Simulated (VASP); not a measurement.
Set up this calculation in VASP 6.6.1, as the native input.

| Quantity | Value |
| --- | --- |
| Task | single point |
| Functional | BLYP |
| Potentials or basis | VASP PAW PBE potentials, release 64 (V_sv, O) |
| Cutoff | 600 eV |
| k mesh | 6 × 6 × 9 |
| Occupations | fermi-dirac, width 0.05 eV |
| Spin | collinear spin, ferromagnetic start |
| Starting moments | [2.0, 2.0, 0.0, 0.0, 0.0, 0.0] μB |
| Dipole correction | no |
| Further INCAR settings | ALGO = Normal; EDIFF = 1e-06; NBANDS = 38 |

The structure of VO2 lies in POSCAR:

```
VO2
1.0
    4.5370519355      0.0000000000      0.0000000000
    0.0000000000      4.5370519355      0.0000000000
    0.0000000000      0.0000000000      3.0646125081
V O
2 4
Direct
    0.5000000000      0.5000000000      0.5000000000
    0.0000000000      0.0000000000      0.0000000000
    0.2003580000      0.7996420000      0.5000000000
    0.7996420000      0.2003580000      0.5000000000
    0.7003580000      0.7003580000      0.0000000000
    0.2996420000      0.2996420000      0.0000000000
```

The input as run:

INCAR

```
SYSTEM = VO2
PREC = Accurate
ENCUT = 600
EDIFF = 1E-6
ISMEAR = -1
SIGMA = 0.05
LREAL = .FALSE.
LASPH = .TRUE.
NELM = 200
ALGO = Normal
ISIF = 2
LWAVE = .FALSE.
LCHARG = .TRUE.
ISPIN = 2
MAGMOM = 2 2 0 0 0 0
LORBIT = 11
LMAXMIX = 4
GGA = B5
ALDAX = 1.0
AGGAX = 1.0
AGGAC = 1.0
ALDAC = 0.0
LELF = .TRUE.
LVHAR = .TRUE.
NBANDS = 38
GGA_COMPAT = .FALSE.
```

KPOINTS

```
Automatic mesh
0
G
  6 6 9
  0 0 0
```

Potentials or basis: VASP PAW PBE potentials, release 64 (V_sv, O).

Run with:

```sh
$ cat potpaw_PBE.64/V_sv/POTCAR potpaw_PBE.64/O/POTCAR > POTCAR
$ mpirun -np 1 vasp_std > vasp.out
```

It gave:

The pressure is -6.2 GPa and the largest force is 0.218 eV/Å. The band gap on the k mesh is zero (filled and empty bands overlap). The net moment is 2.00 μB per cell and the site moments are V +1.08; O -0.06 μB. The valence electrons inside the program's atomic spheres are V 11.35; O 5.02.

Caveat: the stress differs along the axes, from -17 to -1 GPa; the PAW data sets were made with another functional, which shifts forces and pressure a little; semilocal functionals often make such compounds metallic where correlation or magnetic order opens a gap, which also shifts bond lengths.

Wall time 8.1 min on 1 thread of Oxide Virtual Turin-like Processor, on a shared host, peak memory 0.29 GiB.
